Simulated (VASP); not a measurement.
Write the native input for VASP 6.6.1 that does the following.

```
Task                   : single point
Functional             : PBE
Potentials or basis    : VASP PAW PBE potentials, release 64 (Ti_sv, Cl)
Cutoff                 : 400 eV
k mesh                 : 1 × 1 × 1
Occupations            : fermi-dirac, width 0.1 eV
Spin                   : collinear spin
Starting moments       : [2.0, -1.0] μB
Dipole correction      : no
Further INCAR settings : ALGO = Normal; EDIFF = 1e-06; NBANDS = 20
```

The structure of TiCl lies in POSCAR:

```
TiCl
1.0
    9.2999907000      0.0000000000      0.0000000000
    0.0000000000      9.6999903000      0.0000000000
    0.0000000000      0.0000000000     10.0999899000
Ti Cl
1 1
Direct
    0.5125882350      0.5290588240      0.5008235290
    0.5937321270      0.2479338730      0.4975275480
```

One way to write it, as run:

INCAR

```
SYSTEM = TiCl
PREC = Accurate
ENCUT = 400
EDIFF = 1E-6
ISMEAR = -1
SIGMA = 0.1
LREAL = .False.
LASPH = .True.
NELM = 200
ALGO = Normal
ISIF = 2
LWAVE = .False.
LCHARG = .False.
ISPIN = 2
MAGMOM = 2 -1
LORBIT = 11
LMAXMIX = 4
GGA = PE
NBANDS = 20
GGA_COMPAT = .False.
```

KPOINTS

```
Automatic mesh
0
Gamma
  1 1 1
  0 0 0
```

Potentials or basis: VASP PAW PBE potentials, release 64 (Ti_sv, Cl).

Run with:

```sh
$ cat potpaw_PBE.64/Ti_sv/POTCAR potpaw_PBE.64/Cl/POTCAR > POTCAR
$ mpirun -np 1 vasp_gam > vasp.out
```

It gave:

```json
{
  "Largest force": "2.232 eV/Å",
  "Gap between the frontier levels": "0.10 eV",
  "Net moment": "3.00 μB per cell",
  "Site moments": "Ti +2.06; Cl -0.06 μB",
  "Valence electrons inside the program's atomic spheres": "Ti 10.09; Cl 5.05"
}
```

It took 3.3 min on 1 thread of Intel Xeon 8481C, on a shared host, peak memory 0.82 GiB.
